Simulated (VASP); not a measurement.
Input of a VASP 6.6.1 run:

The input INCAR:

```
SYSTEM = InP
ALGO = Normal
DIPOL = 0.5 0.5 0.378
EDIFF = 1E-6
ENCUT = 400
GGA = PE
GGA_COMPAT = .False.
IDIPOL = 3
ISIF = 2
ISMEAR = 0
IVDW = 12
LASPH = .True.
LCHARG = .False.
LDIPOL = .True.
LREAL = .False.
LWAVE = .False.
NBANDS = 26
NELM = 120
NELMDL = -8
PREC = Accurate
SIGMA = 0.05
```

Contents of KPOINTS:

```
k-points
0
Gamma
  9 9 1
  0 0 0
```

File POSCAR:

```
InP
1.0
    4.2027845881      0.0000000000      0.0000000000
   -2.1013922941      3.6397182199      0.0000000000
    0.0000000000      0.0000000000     18.5084778349
In P
2 2
Direct
    0.3333333333      0.6666666667      0.2703754983
    0.6666666667      0.3333333333      0.5126557635
    0.6666666667      0.3333333333      0.2431318253
    1.0000000000      0.0000000000      0.4854120905
```

Potentials or basis: VASP PAW PBE potentials, release 64 (In_d, P).

Run with:

```bash
$ cat potpaw_PBE.64/In_d/POTCAR potpaw_PBE.64/P/POTCAR > POTCAR
$ mpirun -np 1 vasp_std > vasp.out
```

Q: Predict the largest force.

A: 0.101 eV/Å.

Q: Estimate the band gap on the k mesh.

A: 0.39 eV (least direct gap 0.52 eV).

Forces on the atoms (eV/Å):
```
In   0.000  0.000  0.101
In   0.000  0.000 -0.067
P    0.000  0.000  0.042
P    0.000  0.000 -0.076
```

Caveat: the cell differs from its parent crystal (layers slid over each other); semilocal functionals underestimate gaps, and a narrow one can read as zero; spin-orbit coupling is left out, which moves the levels of the heavy elements.

Cost: the PBE+D3(BJ) single point behind this (4 atoms in its input) took 83 s (wall time) on one MPI rank of Intel Xeon Platinum 8488C (Sapphire Rapids). The host was shared with other jobs.
